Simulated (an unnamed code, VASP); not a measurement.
BaAg2As2 in VASP and in the unnamed code

```
CELL_PARAMETERS angstrom
-2.21401 2.21401 5.55863
2.21401 -2.21401 5.55863
2.21401 2.21401 -5.55863
ATOMIC_POSITIONS crystal
Ba 0.00000 0.00000 0.00000
Ag 0.75000 0.25000 0.50000
Ag 0.25000 0.75000 0.50000
As 0.38258 0.38258 0.00000
As 0.61742 0.61742 0.00000
```

Alike in both runs: functional LDA; k mesh 8 × 8 × 8; occupations fermi-dirac, width 0.1 eV; no spin polarisation.

The unnamed code relaxed the structure, and its values are those at the end. VASP's run is a single point on that final structure, the one shown.

```csv
,VASP,unnamed code
version,VASP 6.6.1,unnamed code
potentials or method,"VASP PAW LDA potentials, release 64 (Ba_sv, Ag, As)",PAW plane waves
plane-wave cutoff (eV),520,420
valence electrons in the cell,42,78
```

|  | VASP | unnamed code | unnamed code less VASP |
| --- | --- | --- | --- |
| gap on the k mesh at the Fermi level (eV) | none | none | - |
| pressure (GPa) | 0.6 | 0.0 | -0.63 |
| rms of the force components (eV/Å) | 0.011 | 0.002 | -0.0084 |

The unnamed code warns that its potentials were made for another functional, while VASP's fit it. LDA's correlation is that of Perdew and Zunger in VASP and of Perdew and Wang (1992) in the unnamed code. A gap of «none» marks a metal or a gap that the smearing closes. VASP's potentials hold 42 valence electrons a cell and the unnamed code's 78, so a difference there can come from the potentials and not from the codes.

Spin-orbit coupling is off throughout.

Cost of the runs:

- unnamed code: 61 s of wall time on 2 threads of an Arm Neoverse V1, started by `dft run input.yaml --threads 2 --pin off --max-ram 5632MiB --backend cpu --events-out ev --progress --plain --runs-dir out`.

Each run was timed once on a host shared with other jobs, which can slow it. The unnamed code's time covers its whole relaxation, of 6 steps. The unnamed code was a development build.
